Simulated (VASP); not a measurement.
Wanted: the native input for a VASP 6.6.1 run.

```yaml
Task: single point
Functional: PBE
Potentials_or_basis: VASP PAW PBE potentials, release 64 (In_d, As)
Cutoff: 520 eV
k_mesh: 12 × 12 × 12
Occupations: gaussian, width 0.15 eV
Spin: no spin polarisation
Dipole_correction: no
Further_INCAR_settings: ALGO = Normal; EDIFF = 1e-06; NBANDS = 16
```

The structure of InAs lies in POSCAR:

```
InAs
1.0
    0.0000000000      3.0933796587      3.0933796587
    3.0933796587      0.0000000000      3.0933796587
    3.0933796587      3.0933796587      0.0000000000
In As
1 1
Direct
    0.0172972740      0.0000000000      0.0000000000
    0.7234917763      0.7500000000      0.7500000000
```

This cell differs from its parent crystal: mode 5 frozen in at -0.082 Å and mode 6 at -0.082 Å (largest displacements).

These files were run (other wordings do the same):

INCAR

```
SYSTEM = InAs
  PREC = Accurate
  ENCUT = 520
  EDIFF = 1E-6
  ISMEAR = 0
  SIGMA = 0.15
  LREAL = .FALSE.
  LASPH = .TRUE.
  NELM = 100
  ALGO = Normal
  ISIF = 2
  LWAVE = .FALSE.
  LCHARG = .FALSE.
  GGA = PE
  NBANDS = 16
```

KPOINTS

```
regular mesh
0
G
  12 12 12
  0 0 0
```

Potentials or basis: VASP PAW PBE potentials, release 64 (In_d, As).

Launch:

```sh
$ cat potpaw_PBE.64/In_d/POTCAR potpaw_PBE.64/As/POTCAR > POTCAR
$ mpirun -np 1 vasp_std > vasp.out
```

It gave:

The pressure is 0.7 GPa. The largest force is 1.350 eV/Å.

Caveat: the cell differs from its parent crystal (mode 5 frozen in at -0.082 Å and mode 6 at -0.082 Å (largest displacements)); forces of over 1 eV/Å act on the atoms, so gaps and moduli don't describe the material at rest.

Run time: 5.7 min on 1 thread of Intel(R) Xeon(R) Platinum 8259CL CPU @ 2.50GHz (Skylake/Cascade Lake), with other jobs on the host, peak memory 0.58 GiB.
